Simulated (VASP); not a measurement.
# MgAl2P2H2O10 (P2_1/c) in VASP: single point with PBE

Aim: the single point of MgAl2P2H2O10 with PBE.

All numbers are computed with VASP 6.6.1; they aren't measurements. Logs are shortened: lines on timing, memory, paths and dates and some standing lists are left out, and cuts for length are marked.

## 1. The cell of the first run

The structure is monoclinic, space group P2_1/c (No. 14). Conventional cell: a = 7.180 Å, b = 7.416 Å, c = 7.326 Å, α = 90.00°, β = 120.44°, γ = 90.00°. Within 2.8 Å of Mg (site symmetry -1) lie 6 O at 2.02 to 2.13 Å and 2 H at 2.59 Å and 2 Al at 2.78 Å. Al (site symmetry 1) has 6 O at 1.84 to 2.05 Å and 2 H at 2.34 to 2.45 Å within 2.5 Å. P (site symmetry 1) has 4 O at 1.53 to 1.56 Å within 2.0 Å. O (site symmetry 1) has 1 P at 1.56 Å and 1 Al at 1.96 Å and 1 Mg at 2.02 Å within 2.1 Å. Within 2.1 Å of O (site symmetry 1) lie 1 P at 1.54 Å and 1 Al at 1.84 Å and 1 H at 2.05 Å. O (site symmetry 1) has 1 P at 1.56 Å and 1 Al at 1.95 Å and 1 Mg at 2.13 Å within 2.2 Å. O (site symmetry 1) has 1 P at 1.53 Å and 1 Al at 1.84 Å within 2.0 Å. Within 1.3 Å of O (site symmetry 1) lie 1 H at 0.99 Å.

## 2. Single point, PBE

Contents of INCAR:

```
PREC = Accurate
ENCUT = 520
EDIFF = 1E-6
ISMEAR = 0
SIGMA = 0.02
LREAL = Auto
LASPH = T
NELM = 80
ALGO = Normal
ISIF = 2
LWAVE = F
LCHARG = F
GGA = PE
NBANDS = 103
```

Contents of KPOINTS:

```
Automatic mesh
0
Gamma
  4 4 4
```

Contents of POSCAR:

```
MgAl2P2H2O10
1.0
    7.1798245055      0.0000000000     -0.0272119833
    0.0000000000      7.4162073873      0.0000000000
   -3.6872490211      0.0000000000      6.3302300815
Mg Al P O H
2 4 4 20 4
Direct
    0.0000000000      0.0000000000      0.0000000000
    0.0000000000      0.5000000000      0.5000000000
    0.7336716619      0.2671651984      0.0085048582
    0.2663283381      0.7328348016      0.9914951418
    0.2663283381      0.7671651984      0.4914951418
    0.7336716619      0.2328348016      0.5085048582
    0.2486036854      0.3894909099      0.2445315167
    0.7513963146      0.6105090901      0.7554684833
    0.7513963146      0.8894909099      0.2554684833
    0.2486036854      0.1105090901      0.7445315167
    0.7962239441      0.0182573298      0.1133143685
    0.2037760559      0.9817426702      0.8866856315
    0.2037760559      0.5182573298      0.3866856315
    0.7962239441      0.4817426702      0.6133143685
    0.7025503912      0.4972085494      0.9022196210
    0.2974496088      0.5027914506      0.0977803790
    0.2974496088     -0.0027914506      0.5977803790
    0.7025503912      1.0027914506      0.4022196210
    0.0448585967      0.2676142236      0.1197466682
    0.9551414033      0.7323857764      0.8802533318
    0.9551414033      0.7676142236      0.3802533318
    0.0448585967      0.2323857764      0.6197466682
    0.4391329469      0.2359657226      0.8768169351
    0.5608670531      0.7640342774      0.1231830649
    0.5608670531      0.7359657226      0.6231830649
    0.4391329469      0.2640342774      0.3768169351
    0.7404178004      0.1454348253      0.7602879137
    0.2595821996      0.8545651747      0.2397120863
    0.2595821996      0.6454348253      0.7397120863
    0.7404178004      0.3545651747      0.2602879137
    0.6101750897      0.0690280263      0.6998625827
    0.3898249103      0.9309719737      0.3001374173
    0.3898249103      0.5690280263      0.8001374173
    0.6101750897      0.4309719737      0.1998625827
```

Potentials or basis: VASP PAW PBE potentials, release 64 (Mg, Al, P, O, H).

The run is started by

```console
> cat potpaw_PBE.64/Mg/POTCAR potpaw_PBE.64/Al/POTCAR potpaw_PBE.64/P/POTCAR potpaw_PBE.64/O/POTCAR potpaw_PBE.64/H/POTCAR > POTCAR
> mpirun -np 1 vasp_std > vasp.out
```

OUTCAR:

```text
PREC = Accurate
   ENCUT = 520
   EDIFF = 1E-6
   ISMEAR = 0
   LREAL = Auto
   LASPH = T
   NELM = 80
   ISIF = 2
   GGA = PE

 ion  position               nearest neighbor table
   1  0.000  0.000  0.000-  11 2.02  12 2.02  27 2.10  28 2.10  19 2.13  20 2.13   3 2.78   4 2.78
                             9 3.28  10 3.28
   2  0.000  0.500  0.500-  13 2.02  14 2.02  29 2.10  30 2.10  21 2.13  22 2.13   5 2.78   6 2.78
                             7 3.28   8 3.28
   3  0.734  0.267  0.009-  23 1.84  15 1.84  30 1.93  19 1.95  11 1.96  27 2.05   1 2.78
   4  0.266  0.733  0.991-  24 1.84  16 1.84  29 1.93  20 1.95  12 1.96  28 2.05   1 2.78
   5  0.266  0.767  0.491-  25 1.84  17 1.84  28 1.93  21 1.95  13 1.96  29 2.05   2 2.78
   6  0.734  0.233  0.509-  26 1.84  18 1.84  27 1.93  22 1.95  14 1.96  30 2.05   2 2.78
   7  0.249  0.389  0.245-  26 1.53  16 1.54  19 1.56  13 1.56   2 3.28
   8  0.751  0.611  0.755-  25 1.53  15 1.54  20 1.56  14 1.56   2 3.28
   9  0.751  0.889  0.255-  24 1.53  18 1.54  21 1.56  11 1.56   1 3.28
  10  0.249  0.111  0.745-  23 1.53  17 1.54  22 1.56  12 1.56   1 3.28
  11  0.796  0.018  0.113-   9 1.56   3 1.96   1 2.02
  12  0.204  0.982  0.887-  10 1.56   4 1.96   1 2.02
  13  0.204  0.518  0.387-   7 1.56   5 1.96   2 2.02
  14  0.796  0.482  0.613-   8 1.56   6 1.96   2 2.02
  15  0.703  0.497  0.902-   8 1.54   3 1.84
  16  0.297  0.503  0.098-   7 1.54   4 1.84
  17  0.297  0.997  0.598-  10 1.54   5 1.84
  18  0.703  0.003  0.402-   9 1.54   6 1.84
  19  0.045  0.268  0.120-   7 1.56   3 1.95   1 2.13
  20  0.955  0.732  0.880-   8 1.56   4 1.95   1 2.13
  21  0.955  0.768  0.380-   9 1.56   5 1.95   2 2.13
  22  0.045  0.232  0.620-  10 1.56   6 1.95   2 2.13
  23  0.439  0.236  0.877-  10 1.53   3 1.84
  24  0.561  0.764  0.123-   9 1.53   4 1.84
  25  0.561  0.736  0.623-   8 1.53   5 1.84
  26  0.439  0.264  0.377-   7 1.53   6 1.84
  27  0.740  0.145  0.760-  31 0.99   6 1.93   3 2.05   1 2.10
  28  0.260  0.855  0.240-  32 0.99   5 1.93   4 2.05   1 2.10
  29  0.260  0.645  0.740-  33 0.99   4 1.93   5 2.05   2 2.10
  30  0.740  0.355  0.260-  34 0.99   3 1.93   6 2.05   2 2.10
  31  0.610  0.069  0.700-  27 0.99
  32  0.390  0.931  0.300-  28 0.99
  33  0.390  0.569  0.800-  29 0.99
  34  0.610  0.431  0.200-  30 0.99

  LATTYP: Found a simple monoclinic cell.
 ALAT       =     7.1798760729
 B/A-ratio  =     1.0329157930
 C/A-ratio  =     1.0036354453
 COS(beta)  =    -0.4813589053

  Lattice vectors:

 A1 = (   7.1798245055,   0.0000000000,  -0.0272119833)
 A2 = (   0.0000000000,  -7.4162073873,   0.0000000000)
 A3 = (  -3.4925754844,   0.0000000000,  -6.3030180982)

Analysis of symmetry for initial positions (statically):
=====================================================================
 Subroutine PRICEL returns:
 Original cell was already a primitive cell.

[... 199 lines left out ...]
   NUPDOWN=      -1.0000    fix difference up-down
   EMIN   =  10.00;   EMAX   =-10.00  energy-range for DOS
   EFERMI =   0.00;   METHOD = LEGACY
   ISMEAR =     0;   SIGMA  =   0.02  broadening in eV -4-tet -1-fermi 0-gaus
   EFERMI_NEDOS =   21; number of points for ismear=-14 and -15
   IALGO  =     38    algorithm
   IMIX   =      4    mixing-type and parameters
     AMIX     =   0.40;   BMIX     =  1.00
     AMIX_MAG =   1.60;   BMIX_MAG =  1.00
  volume/ion in A,a.u.               =       9.89        66.75
  Fermi-wavevector in a.u.,A,eV,Ry     =   1.277997  2.415063 22.222060  1.633275
  Thomas-Fermi vector in A             =   2.410564
   LORBIT       =      0    0 simple, 1 ext, 2 COOP (PROOUT), +10 PAW based schemes
   GGA     = PE    functional components
   LHFCALC =     F    Hartree Fock is set to
   AEXX    =    0.0000 exact exchange contribution
   IVDW    =     0    specifies the selected vdW correction
   LEPSILON=     F    determine dielectric tensor
   LRPA    =     F    only Hartree local field effects (RPA)
 non-spin polarized calculation
 Gauss-broadening in eV      SIGMA  =   0.02
  energy-cutoff  :      520.00
  volume of cell :      336.32
 maximum number of plane-waves:      9087
 NGX is ok and might be reduce to    54
   NGX = 27   NGY = 27   NGZ = 27

 number of electron     159.9999997 magnetization

 Free energy of the ion-electron system (eV)
  ---------------------------------------------------
  ext. energy  EPLUGINS =         0.00000000
  ---------------------------------------------------
  free energy    TOTEN  =      -233.97767639 eV

  energy without entropy =     -233.97767639  energy(sigma->0) =     -233.97767639

 E-fermi :   2.6229     XC(G=0): -10.0715

 val. band max:        2.5053716970   @ k =   0.5000   0.5000   0.0000
 cond. band min:       7.9597591456   @ k =   0.0000   0.0000   0.0000
 fundamental gap:      5.4543874486
 Fermi energy:         2.6228834706

 k-point     1 :       0.0000    0.0000    0.0000
  band No.  band energies     occupation
      1     -18.0673      2.00000
      2     -17.7114      2.00000
      3     -17.6490      2.00000
      4     -17.5822      2.00000
      5     -16.2206      2.00000
      6     -15.9585      2.00000
[... 2269 lines left out ...]
     91      12.0141      0.00000
     92      12.0141      0.00000

 [... further k-points ...]

 [bands above 92 left out]

------------------------ aborting loop because EDIFF is reached ----------------------------------------

  FORCE on cell =-STRESS in cart. coord.  units (eV):
  Direction    XX          YY          ZZ          XY          YZ          ZX
  --------------------------------------------------------------------------------------
  -------------------------------------------------------------------------------------
  Total       -1.3124322     -1.3845489     -1.2467429      0.0000000      0.0000000      0.1008839
  in kB       -6.2521888     -6.5957400     -5.9392569      0.0000000      0.0000000      0.4805926
  external PRESSURE =      -6.2623952 kB  Pullay stress =       0.0000000 kB

 VOLUME and BASIS-vectors are now :
 -----------------------------------------------------------------------------
  energy-cutoff  :      520.00
  volume of cell :      336.32
      direct lattice vectors                 reciprocal lattice vectors
     7.179824506  0.000000000 -0.027211983     0.139587330  0.000000000  0.081307194
     0.000000000  7.416207387  0.000000000     0.000000000  0.134839811  0.000000000
    -3.687249021  0.000000000  6.330230081     0.000600049  0.000000000  0.158321659

 POSITION                                       TOTAL-FORCE (eV/Angst)
 -----------------------------------------------------------------------------------
      0.00000      0.00000      0.00000        -0.000000     -0.000000     -0.000000
     -1.84362      3.70810      3.16512         0.000000     -0.000000     -0.000000
      5.23627      1.98135      0.03387         0.007388      0.001111      0.008571
     -1.74370      5.43485      6.26915        -0.007388     -0.001111     -0.008571
      0.09993      5.68946      3.10403        -0.007388      0.001111     -0.008571
      3.39265      1.72675      3.19899         0.007388     -0.001111      0.008571
[... 26 lines left out ...]
     -0.15143      4.22003      5.05445         0.067514     -0.058214      0.039169
      3.64401      3.19618      1.24857        -0.067514      0.058214     -0.039169
 -----------------------------------------------------------------------------------
    total drift:                                0.000000      0.000000     -0.000000

  FREE ENERGIE OF THE ION-ELECTRON SYSTEM (eV)
  ---------------------------------------------------
  free  energy   TOTEN  =      -233.9776763851 eV

  energy  without entropy=     -233.9776763851  energy(sigma->0) =     -233.97767639
```

OSZICAR:

```text
N       E                     dE             d eps       ncg     rms          rms(c)
DAV:   1     0.968986023851E+03    0.96899E+03   -0.85773E+04  6332   0.146E+03
DAV:   2    -0.194447822275E+03   -0.11634E+04   -0.11336E+04  7597   0.329E+02
DAV:   3    -0.261203555589E+03   -0.66756E+02   -0.66412E+02  7432   0.848E+01
DAV:   4    -0.262101385601E+03   -0.89783E+00   -0.89442E+00  7552   0.105E+01
DAV:   5    -0.262119269393E+03   -0.17884E-01   -0.17859E-01  7392   0.142E+00    0.488E+01
DAV:   6    -0.233727878198E+03    0.28391E+02   -0.11411E+02  7152   0.329E+01    0.248E+01
DAV:   7    -0.233942535571E+03   -0.21466E+00   -0.45498E+00  7408   0.632E+00    0.715E+00
DAV:   8    -0.233939613408E+03    0.29222E-02   -0.16527E-01  7392   0.168E+00    0.313E+00
DAV:   9    -0.233973833389E+03   -0.34220E-01   -0.87060E-02  7064   0.129E+00    0.410E-01
DAV:  10    -0.233976513413E+03   -0.26800E-02   -0.69394E-03  7544   0.339E-01    0.220E-01
DAV:  11    -0.233977281125E+03   -0.76771E-03   -0.93440E-04  7416   0.128E-01    0.136E-01
DAV:  12    -0.233977623815E+03   -0.34269E-03   -0.68363E-04  7776   0.113E-01    0.364E-02
DAV:  13    -0.233977670769E+03   -0.46954E-04   -0.80303E-05  7936   0.440E-02    0.154E-02
DAV:  14    -0.233977674979E+03   -0.42101E-05   -0.35742E-05  7336   0.229E-02    0.814E-03
DAV:  15    -0.233977676031E+03   -0.10517E-05   -0.46941E-06  6520   0.109E-02    0.434E-03
DAV:  16    -0.233977676385E+03   -0.35420E-06   -0.84368E-07  4520   0.405E-03
   1 F= -.23397768E+03 E0= -.23397768E+03  d E =-.358397E-18
```

Run time: 45 min. Hardware: 1 thread of AMD EPYC (Zen 3), shared host; peak memory 0.79 GiB.

Results:

| Item | Value |
| --- | --- |
| Free energy | -233.9777 eV |
| Pressure | -0.6 GPa |
| Largest force | 0.097 eV/Å |
| Band gap on the k mesh | 5.45 eV (least direct gap 5.48 eV) |

Forces on the atoms (eV/Å):
```
Mg   0.000  0.000  0.000
Mg   0.000  0.000  0.000
Al   0.007  0.001  0.009
Al  -0.007 -0.001 -0.009
Al  -0.007  0.001 -0.009
Al   0.007 -0.001  0.009
P    0.008 -0.032  0.003
P   -0.008  0.032 -0.003
P   -0.008 -0.032 -0.003
P    0.008  0.032  0.003
O   -0.022 -0.038  0.028
O    0.022  0.038 -0.028
O    0.022 -0.038 -0.028
O   -0.022  0.038  0.028
O    0.052  0.023 -0.045
O   -0.052 -0.023  0.045
O   -0.052  0.023  0.045
O    0.052 -0.023 -0.045
O    0.038  0.029  0.029
O   -0.038 -0.029 -0.029
O   -0.038  0.029 -0.029
O    0.038 -0.029  0.029
O   -0.027 -0.064 -0.043
O    0.027  0.064  0.043
O    0.027 -0.064  0.043
O   -0.027  0.064 -0.043
O    0.065  0.037  0.044
O   -0.065 -0.037 -0.044
O   -0.065  0.037 -0.044
O    0.065 -0.037  0.044
H   -0.068 -0.058 -0.039
H    0.068  0.058  0.039
H    0.068 -0.058  0.039
H   -0.068  0.058 -0.039
```

Levels at points of the mesh, in eV from the valence-band top:
| k point | band 76 | band 77 | band 78 | band 79 | band 80 | band 81 | band 82 | band 83 | band 84 | band 85 |
| --- | --- | --- | --- | --- | --- | --- | --- | --- | --- | --- |
| (0.00, 0.00, 0.00) | -0.52 | -0.31 | -0.31 | -0.25 | -0.03 | 5.45 | 8.20 | 8.26 | 8.34 | 8.44 |
| (0.50, 0.00, 0.00) | -0.67 | -0.44 | -0.30 | -0.25 | -0.10 | 7.07 | 7.12 | 8.13 | 8.39 | 8.56 |
| (0.00, 0.50, 0.00) | -0.59 | -0.43 | -0.43 | -0.29 | -0.29 | 6.70 | 6.70 | 8.10 | 8.10 | 8.89 |
| (0.50, 0.50, 0.00) | -0.53 | -0.34 | -0.34 | 0.00 | 0.00 | 7.65 | 7.65 | 7.72 | 7.72 | 8.19 |
| (0.00, 0.00, 0.50) | -0.44 | -0.39 | -0.39 | -0.09 | -0.09 | 6.96 | 6.96 | 8.22 | 8.22 | 8.49 |
| (0.50, 0.00, 0.50) | -0.58 | -0.44 | -0.44 | -0.22 | -0.22 | 7.08 | 7.08 | 8.30 | 8.30 | 8.65 |
| (0.00, 0.50, 0.50) | -0.62 | -0.38 | -0.38 | -0.22 | -0.22 | 7.70 | 7.70 | 7.72 | 7.72 | 8.66 |
| (0.50, 0.50, 0.50) | -0.59 | -0.18 | -0.18 | -0.06 | -0.06 | 7.54 | 7.54 | 7.86 | 7.86 | 8.15 |
